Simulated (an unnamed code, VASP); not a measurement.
One calculation of AlGaN2, two programs

```xyz
4
Lattice="3.1409 0.0000 0.0000 0.0000 3.1409 0.0000 0.0000 0.0000 4.2911" Properties=species:S:1:pos:R:3 pbc="T T T"
Al    1.5704    1.5704    2.1456
Ga    0.0000    0.0000    0.0000
N     1.5704    0.0000    3.1680
N     0.0000    1.5704    1.1231
```

Change from the starting cell: strain +0.000 along x and y, -0.030 along z, atoms carried along.

Alike in both runs: task single point; functional r2SCAN; k mesh 8 × 8 × 6; occupations gaussian, width 0.05 eV; no spin polarisation.

|  | VASP | unnamed code |
| --- | --- | --- |
| version | VASP 6.6.1 | unnamed code |
| potentials or method | VASP PAW PBE potentials, release 64 (Al, Ga_d, N_h) | scalar-relativistic, plane waves, PAW |
| plane-wave cutoff (eV) | 1460 | 500 |
| valence electrons in the cell | 26 | 26 |

```csv
,VASP,unnamed code,unnamed code less VASP
gap on the k mesh at the Fermi level (eV),3.63,3.62,-0.007
least direct gap on the mesh (eV),3.63,3.62,-0.007
pressure (GPa),6.4,6.1,-0.35
"traceless stress, the component that is largest in VASP (GPa)",2.50,2.47,-0.026
rms of the force components (eV/Å),0.024,0.013,-0.0110
```

VASP's potentials were made for PBE, not for r2SCAN. Atom by atom the forces differ by 0.038 eV/Å (rms over components). With one functional, cell and mesh, what is left measures potentials, basis and numerics.

Cost of the runs:

- unnamed code: 12 s of wall time on 1 thread of an Intel Xeon Platinum 8259CL (Skylake/Cascade Lake), started by `dft run input.yaml --threads 1 --pin off --max-ram 2560MiB --backend cpu --events-out ev --progress --plain --runs-dir out`.

Each time is that of a single run on a shared host, so it is rough. A time includes anything else that the run computed. The unnamed code was a development build. These times show the scale of the cost.
